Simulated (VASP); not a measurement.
Input of a VASP 6.6.1 run:

File POSCAR:

```
MgSe
1.0
    0.0296760116      2.9685219991      2.9388459875
    2.9685219991      0.0296760116      2.9388459875
    2.9981980107      2.9981980107      0.0000000000
Mg Se
1 1
Direct
    0.0020304890      0.0020304890     -0.0020304890
    0.2479695110      0.2479695110      0.2520304890
```

File INCAR.step1:

```
ALGO = Normal
EDIFF = 1E-8
ENCUT = 500
GGA = PS
ISMEAR = 0
LASPH = T
LCHARG = F
LREAL = F
LWAVE = T
NELM = 80
PREC = Accurate
SIGMA = 0.01
```

The input INCAR.step2:

```
ALGO = Exact
EDIFF = 1E-8
ENCUT = 500
GGA = PS
ISMEAR = 0
ISTART = 1
LASPH = T
LCHARG = F
LOPTICS = T
LREAL = F
LWAVE = T
NBANDS = 287
NELM = 1
PREC = Accurate
SIGMA = 0.01
```

Contents of INCAR.step3:

```
ALGO = EVGW0
EDIFF = 1E-8
ENCUT = 500
ENCUTGW = 180.0
GGA = PS
ISMEAR = 0
ISTART = 1
LASPH = T
LCHARG = F
LREAL = F
LWAVE = F
NBANDS = 287
NBANDSGW = 12
NELMGW = 1
NOMEGA = 96
OMEGAMAX = 20
PREC = Accurate
PRECFOCK = Fast
SIGMA = 0.01
```

KPOINTS

```
k-points
0
Gamma
  4 4 4
```

Potentials or basis: VASP PAW PBE potentials, release 64 (Mg_GW, Se_GW).

Command:

```console
$ cat potpaw_PBE.64/Mg_GW/POTCAR potpaw_PBE.64/Se_GW/POTCAR > POTCAR
$ cp INCAR.step1 INCAR
$ mpirun -np 1 vasp_std > vasp.out
$ cp INCAR.step2 INCAR
$ mpirun -np 1 vasp_std > vasp.out
$ cp INCAR.step3 INCAR
$ mpirun -np 1 vasp_std > vasp.out
```

(1) What does it give for the quasiparticle gap?

(2) Predict the least direct quasiparticle gap.

(3) Estimate the band gap of the starting levels on the mesh.

(4) Predict the least direct gap of the starting levels on the mesh.

Results:

(1) 4.12 eV.

(2) 4.12 eV.

(3) 2.49 eV.

(4) 2.49 eV.

Caveat: the k points lie up to 0.46 Å⁻¹ apart; bands, screening cutoff and mesh are small and nothing is extrapolated, so the quasiparticle values aren't converged.

Timing: the VASP run behind this (2 atoms in its input) needed 8.8 min of wall time on one MPI rank of AMD EPYC 9R45 (Zen 5). The host was shared with other jobs.
